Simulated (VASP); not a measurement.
# TaAs (I4_1md) in VASP: a series of runs, part 2 of 2

VASP 6.6.1. Earlier steps stand in the parts before.

## Step 3: Single point, PBEsol+U

Contents of INCAR:

```
SYSTEM = TaAs
PREC = Accurate
ENCUT = 520
EDIFF = 1E-6
ISMEAR = -1
SIGMA = 0.05
LREAL = .FALSE.
LASPH = .TRUE.
NELM = 150
ALGO = Normal
ISIF = 2
LWAVE = .FALSE.
LCHARG = .FALSE.
LMAXMIX = 4
LDAU = .TRUE.
LDAUTYPE = 2
LDAUL = 2 -1
LDAUU = 6 0
LDAUJ = 0 0
LDAUPRINT = 1
GGA = PS
NBANDS = 24
```

Contents of KPOINTS:

```
Automatic mesh
0
G
  11 11 11
  0 0 0
```

Contents of POSCAR:

```
TaAs
1.0
   -1.7218133622      1.7218133622      5.8679415361
    1.7218133622     -1.7218133622      5.8679415361
    1.7218133622      1.7218133622     -5.8679415361
Ta As
2 2
Direct
    0.4999673000      0.4999673000      0.0000000000
    0.2499673000      0.7499673000      0.5000000000
    0.0826321200      0.0826321200      0.0000000000
    0.8326321200      0.3326321200      0.5000000000
```

Potentials or basis: VASP PAW PBE potentials, release 64 (Ta_pv, As).

On the command line:

```bash
cat potpaw_PBE.64/Ta_pv/POTCAR potpaw_PBE.64/As/POTCAR > POTCAR
mpirun -np 1 vasp_std > vasp.out
```

OUTCAR:

```text
SYSTEM = TaAs
   PREC = Accurate
   ENCUT = 520
   EDIFF = 1E-6
   ISMEAR = -1
   LREAL = .FALSE.
   LASPH = .TRUE.
   NELM = 150
   ISIF = 2
   GGA = PS

 ion  position               nearest neighbor table
   1  0.500  0.500  0.000-   4 2.61   4 2.61   3 2.62   3 2.62   3 2.62   3 2.62   2 3.40   2 3.40
                             2 3.40   2 3.40
   2  0.250  0.750  0.500-   3 2.61   3 2.61   4 2.62   4 2.62   4 2.62   4 2.62   1 3.40   1 3.40
                             1 3.40   1 3.40
   3  0.083  0.083  0.000-   2 2.61   2 2.61   1 2.62   1 2.62   1 2.62   1 2.62
   4  0.833  0.333  0.500-   1 2.61   1 2.61   2 2.62   2 2.62   2 2.62   2 2.62

  LATTYP: Found a body centered tetragonal cell.
 ALAT       =     3.4436267244
 C/A-ratio  =     3.4080009279

  Lattice vectors:

 A1 = (  -1.7218133622,   1.7218133622,   5.8679415361)
 A2 = (   1.7218133622,  -1.7218133622,   5.8679415361)
 A3 = (   1.7218133622,   1.7218133622,  -5.8679415361)

Analysis of symmetry for initial positions (statically):
=====================================================================
 Subroutine PRICEL returns:
 Original cell was already a primitive cell.

 Routine SETGRP: Setting up the symmetry group for a
 body centered tetragonal supercell.

 Subroutine GETGRP returns: Found  8 space group operations
 (whereof  4 operations were pure point group operations)
 out of a pool of 16 trial point group operations.

The static configuration has the point symmetry C_2v.
 The point group associated with its full space group is C_4v.

Analysis of symmetry for dynamics (positions and initial velocities):
=====================================================================
 Subroutine PRICEL returns:
 Original cell was already a primitive cell.

 Routine SETGRP: Setting up the symmetry group for a
 body centered tetragonal supercell.

 Subroutine GETGRP returns: Found  8 space group operations
 (whereof  4 operations were pure point group operations)
 out of a pool of 16 trial point group operations.

The dynamic configuration has the point symmetry C_2v.
 The point group associated with its full space group is C_4v.

 Subroutine INISYM returns: Found  8 space group operations
 (whereof  4 operations are pure point group operations),
 and found     1 'primitive' translations

----------------------------------------------------------------------------------------

                                     Primitive cell

  volume of cell :      69.5854
[... 158 lines left out ...]
  o =  0.2164  v =  0.0000  0.0000  0.0000  0.0000  0.0000  0.0000  1.0000  0.0000  0.0000  0.0000      0.0000  0.0000  0.0000  0.0000  0.0000  0.0000  0.0000  0.0000  0.0000  0.0000
  o =  0.2164  v =  0.0000  1.0000  0.0000  0.0000  0.0000  0.0000  0.0000  0.0000  0.0000  0.0000      0.0000  0.0000  0.0000  0.0000  0.0000  0.0000  0.0000  0.0000  0.0000  0.0000
  o =  0.2201  v =  0.0000  0.0000  0.0000 -1.0000  0.0000  0.0000  0.0000  0.0000  0.0000  0.0000      0.0000  0.0000  0.0000  0.0000  0.0000  0.0000  0.0000  0.0000  0.0000  0.0000
  o =  0.2201  v =  0.0000  0.0000  0.0000  0.0000  0.0000  0.0000  0.0000  0.0000 -1.0000  0.0000      0.0000  0.0000  0.0000  0.0000  0.0000  0.0000  0.0000  0.0000  0.0000  0.0000
  o =  0.2256  v =  1.0000  0.0000  0.0000  0.0000  0.0000  0.0000  0.0000  0.0000  0.0000  0.0000      0.0000  0.0000  0.0000  0.0000  0.0000  0.0000  0.0000  0.0000  0.0000  0.0000
  o =  0.2256  v =  0.0000  0.0000  0.0000  0.0000  0.0000  1.0000  0.0000  0.0000  0.0000  0.0000      0.0000  0.0000  0.0000  0.0000  0.0000  0.0000  0.0000  0.0000  0.0000  0.0000
  o =  0.2289  v =  0.0000  0.0000 -0.9970  0.0000 -0.0771  0.0000  0.0000  0.0000  0.0000  0.0000      0.0000  0.0000  0.0000  0.0000  0.0000  0.0000  0.0000  0.0000  0.0000  0.0000
  o =  0.2289  v =  0.0000  0.0000  0.0000  0.0000  0.0000  0.0000  0.0000 -0.9970  0.0000 -0.0771      0.0000  0.0000  0.0000  0.0000  0.0000  0.0000  0.0000  0.0000  0.0000  0.0000

atom =   2  type =  1  l = 2

 onsite density matrix

spin component  1

  0.2256  0.0000  0.0000  0.0000  0.0000
  0.0000  0.2201  0.0000  0.0000  0.0000
  0.0000  0.0000  0.2288  0.0000 -0.0023
  0.0000  0.0000  0.0000  0.2164  0.0000
  0.0000  0.0000 -0.0023  0.0000  0.1986

spin component  2

  0.2256  0.0000  0.0000  0.0000  0.0000
  0.0000  0.2201  0.0000  0.0000  0.0000
  0.0000  0.0000  0.2288  0.0000 -0.0023
  0.0000  0.0000  0.0000  0.2164  0.0000
  0.0000  0.0000 -0.0023  0.0000  0.1986

 occupancies and eigenvectors

  o =  0.1984  v =  0.0000  0.0000 -0.0771  0.0000 -0.9970  0.0000  0.0000  0.0000  0.0000  0.0000      0.0000  0.0000  0.0000  0.0000  0.0000  0.0000  0.0000  0.0000  0.0000  0.0000
  o =  0.1984  v =  0.0000  0.0000  0.0000  0.0000  0.0000  0.0000  0.0000 -0.0771  0.0000 -0.9970      0.0000  0.0000  0.0000  0.0000  0.0000  0.0000  0.0000  0.0000  0.0000  0.0000
  o =  0.2164  v =  0.0000  0.0000  0.0000  1.0000  0.0000  0.0000  0.0000  0.0000  0.0000  0.0000      0.0000  0.0000  0.0000  0.0000  0.0000  0.0000  0.0000  0.0000  0.0000  0.0000
  o =  0.2164  v =  0.0000  0.0000  0.0000  0.0000  0.0000  0.0000  0.0000  0.0000  1.0000  0.0000      0.0000  0.0000  0.0000  0.0000  0.0000  0.0000  0.0000  0.0000  0.0000  0.0000
  o =  0.2201  v =  0.0000  0.0000  0.0000  0.0000  0.0000  0.0000  1.0000  0.0000  0.0000  0.0000      0.0000  0.0000  0.0000  0.0000  0.0000  0.0000  0.0000  0.0000  0.0000  0.0000
  o =  0.2201  v =  0.0000  1.0000  0.0000  0.0000  0.0000  0.0000  0.0000  0.0000  0.0000  0.0000      0.0000  0.0000  0.0000  0.0000  0.0000  0.0000  0.0000  0.0000  0.0000  0.0000
  o =  0.2256  v =  0.0000  0.0000  0.0000  0.0000  0.0000  1.0000  0.0000  0.0000  0.0000  0.0000      0.0000  0.0000  0.0000  0.0000  0.0000  0.0000  0.0000  0.0000  0.0000  0.0000
  o =  0.2256  v =  1.0000  0.0000  0.0000  0.0000  0.0000  0.0000  0.0000  0.0000  0.0000  0.0000      0.0000  0.0000  0.0000  0.0000  0.0000  0.0000  0.0000  0.0000  0.0000  0.0000
  o =  0.2289  v =  0.0000  0.0000 -0.9970  0.0000  0.0771  0.0000  0.0000  0.0000  0.0000  0.0000      0.0000  0.0000  0.0000  0.0000  0.0000  0.0000  0.0000  0.0000  0.0000  0.0000
  o =  0.2289  v =  0.0000  0.0000  0.0000  0.0000  0.0000  0.0000  0.0000 -0.9970  0.0000  0.0771      0.0000  0.0000  0.0000  0.0000  0.0000  0.0000  0.0000  0.0000  0.0000  0.0000

 number of electron      32.0000002 magnetization

 Free energy of the ion-electron system (eV)
  ---------------------------------------------------
  ext. energy  EPLUGINS =         0.00000000
  ---------------------------------------------------
  free energy    TOTEN  =       -27.05534894 eV

  energy without entropy =      -27.05147982  energy(sigma->0) =      -27.05341438

 E-fermi :   7.5277     XC(G=0): -12.0398

 val. band max:        7.5270818994   @ k =  -0.1818   0.3636   0.1818
 cond. band min:       7.6072267437   @ k =  -0.0909  -0.4545   0.0909
 fundamental gap:      0.0801448443
 Fermi energy:         7.5277435694

 k-point     1 :       0.0000    0.0000    0.0000
  band No.  band energies     occupation
      1     -28.9456      2.00000
      2     -28.9249      2.00000
      3     -28.9249      2.00000
      4     -28.7850      2.00000
      5     -28.7850      2.00000
      6     -28.7236      2.00000
[... 637 lines left out ...]
     23      11.5492      0.00000
     24      12.7669      0.00000

 [... further k-points ...]

------------------------ aborting loop because EDIFF is reached ----------------------------------------

  FORCE on cell =-STRESS in cart. coord.  units (eV):
  Direction    XX          YY          ZZ          XY          YZ          ZX
  --------------------------------------------------------------------------------------
  -------------------------------------------------------------------------------------
  Total        3.1426774      3.1426774      2.4550210      0.0000000      0.0000000      0.0000000
  in kB       72.3589852     72.3589852     56.5259516      0.0000000      0.0000000      0.0000000
  external PRESSURE =      67.0813073 kB  Pullay stress =       0.0000000 kB

 VOLUME and BASIS-vectors are now :
 -----------------------------------------------------------------------------
  energy-cutoff  :      520.00
  volume of cell :       69.59
      direct lattice vectors                 reciprocal lattice vectors
    -1.721813362  1.721813362  5.867941536     0.000000000  0.290391520  0.085208756
     1.721813362 -1.721813362  5.867941536     0.290391520  0.000000000  0.085208756
     1.721813362  1.721813362 -5.867941536     0.290391520  0.290391520  0.000000000

 POSITION                                       TOTAL-FORCE (eV/Angst)
 -----------------------------------------------------------------------------------
      0.00000      0.00000      5.86756         0.000000     -0.000000      0.025459
      1.72181      0.00000      2.93359        -0.000000      0.000000      0.025459
      0.00000      0.00000      0.96976        -0.000000     -0.000000     -0.025459
      0.00000      1.72181      3.90373         0.000000      0.000000     -0.025459
 -----------------------------------------------------------------------------------
    total drift:                                0.000000      0.000000      0.000148

  FREE ENERGIE OF THE ION-ELECTRON SYSTEM (eV)
  ---------------------------------------------------
  free  energy   TOTEN  =       -27.0553489412 eV

  energy  without entropy=      -27.0514798180  energy(sigma->0) =      -27.05341438
```

stdout:

```text
POSCAR found type information on POSCAR TaAs
 POSCAR found :  2 types and       4 ions
 scaLAPACK will be used
 -----------------------------------------------------------------------------
|                                                                             |
|                                                                             |
|     You enforced a specific xc type in the INCAR file but a different       |
|     I HOPE YOU KNOW WHAT YOU ARE DOING!                                     |
|                                                                             |
 -----------------------------------------------------------------------------

 LDA part: xc-table for (Slater+PW92), standard interpolation
 POSCAR, INCAR and KPOINTS ok, starting setup
 FFT: planning ... GRIDC
 FFT: planning ... GRID_SOFT
 FFT: planning ... GRID
 WAVECAR not read
 entering main loop
```

Wall time 3 min (1 thread of Intel Xeon 6975P-C (Granite Rapids), shared host); peak memory 0.44 GiB.

What came out:

| Property | Result |
| --- | --- |
| Free energy | -27.0553 eV |
| Pressure | 6.7 GPa |
| Largest force | 0.025 eV/Å |
| Band gap on the k mesh | zero (band 16 reaches 7.52 eV, above the bottom of band 17 at 7.50 eV) |

Forces on the atoms (eV/Å):
```
Ta   0.000  0.000  0.025
Ta   0.000  0.000  0.025
As   0.000  0.000 -0.025
As   0.000  0.000 -0.025
```

Stress tensor (GPa, compression positive):
```
7.24 0.00 0.00
0.00 7.24 0.00
0.00 0.00 5.65
```

Eigenvalues of the final occupation matrices:
```csv
site,spin,trace,eigenvalues
site 1 d,1,1.09,0.20 0.22 0.22 0.23 0.23
site 1 d,2,1.09,0.20 0.22 0.22 0.23 0.23
site 2 d,1,1.09,0.20 0.22 0.22 0.23 0.23
site 2 d,2,1.09,0.20 0.22 0.22 0.23 0.23
```

Caveat: the PAW data sets were made with another functional, which shifts forces and pressure a little; spin-orbit coupling is left out, which moves the levels of the heavy elements; U without spin polarisation on a metal has little footing; the U is typed as a test and isn't derived for this compound.

## Step 4: Single point, PBEsol

This run uses another cell than the first one, of 16.60 Å³/atom, 0.954 times its volume.

Contents of INCAR:

```
SYSTEM = TaAs
ALGO = Normal
EDIFF = 1E-6
ENCUT = 520
GGA = PS
ISIF = 2
ISMEAR = -1
LASPH = .TRUE.
LCHARG = .FALSE.
LREAL = .FALSE.
LWAVE = .FALSE.
NBANDS = 24
NELM = 100
PREC = Accurate
SIGMA = 0.05
```

Contents of KPOINTS:

```
k-points
0
G
  11 11 11
  0 0 0
```

Contents of POSCAR:

```
TaAs
1.0
   -1.7027039686      1.7027039686      5.7263725934
    1.7027039686     -1.7027039686      5.7263725934
    1.7027039686      1.7027039686     -5.7263725934
Ta As
2 2
Direct
    0.5004932522      0.5004932522      0.0000000000
    0.2504932522      0.7504932522      0.5000000000
    0.0821061678      0.0821061678      0.0000000000
    0.8321061678      0.3321061678      0.5000000000
```

On the command line:

```bash
cat potpaw_PBE.64/Ta_pv/POTCAR potpaw_PBE.64/As/POTCAR > POTCAR
mpirun -np 1 vasp_std > vasp.out
```

It took 5.5 min on 1 thread of Intel Xeon Platinum 8259CL at 2.50GHz (Skylake/Cascade Lake), shared host; peak memory 0.43 GiB.

It converged, with:

- Free energy: -37.6946 eV
- Pressure: 5.8 GPa
- Largest force: 0.004 eV/Å
- Band gap on the k mesh: zero (filled and empty bands overlap)

Forces in eV/Å, atoms in the order of the input:
```
Ta   0.000  0.000  0.004
Ta   0.000  0.000  0.004
As   0.000  0.000 -0.004
As   0.000  0.000 -0.004
```

Stress tensor (GPa, compression positive):
```
5.81 0.00 0.00
0.00 5.81 0.00
0.00 0.00 5.64
```

Levels at points of the mesh, in eV from the Fermi level:
```
           k point  band 14  band 15  band 16  band 17  band 18  band 19
(0.00, 0.00, 0.00)    -2.00    -1.67    -1.67     0.91     1.66     2.53
```

Caveat: the PAW data sets were made with another functional, which shifts forces and pressure a little; spin-orbit coupling is left out, which moves the levels of the heavy elements.

## Step 5: The runs side by side

| level | U | cell | gap on the mesh (eV) | pressure (GPa) | largest force (eV/Å) |
| --- | --- | --- | --- | --- | --- |
| PBEsol+U | Ta d U = 5.0 eV | a = 6.353 Å, angles 148.6, 148.6, 45.1°, 4 atoms | - | 4.9 | 0.02 |
| PBEsol+U | Ta d U = 6.0 eV | a = 6.353 Å, angles 148.6, 148.6, 45.1°, 4 atoms | none | 6.7 | 0.03 |
| PBEsol | - | a = 6.212 Å, angles 148.2, 148.2, 45.6°, 4 atoms | none | 5.8 | - |

Alike in all rows: task single point; potentials or basis VASP PAW PBE potentials, release 64 (Ta_pv, As); no spin polarisation; k mesh 11 × 11 × 11; cutoff (eV) 520; smearing fermi-dirac 0.05 eV.

Caveats: the PAW data sets were made with another functional, which shifts forces and pressure a little; spin-orbit coupling is left out, which moves the levels of the heavy elements; U without spin polarisation on a metal has little footing (some runs); the U is typed as a test and isn't derived for this compound (some runs).

Absolute energies hang on the potentials; compare differences alone.
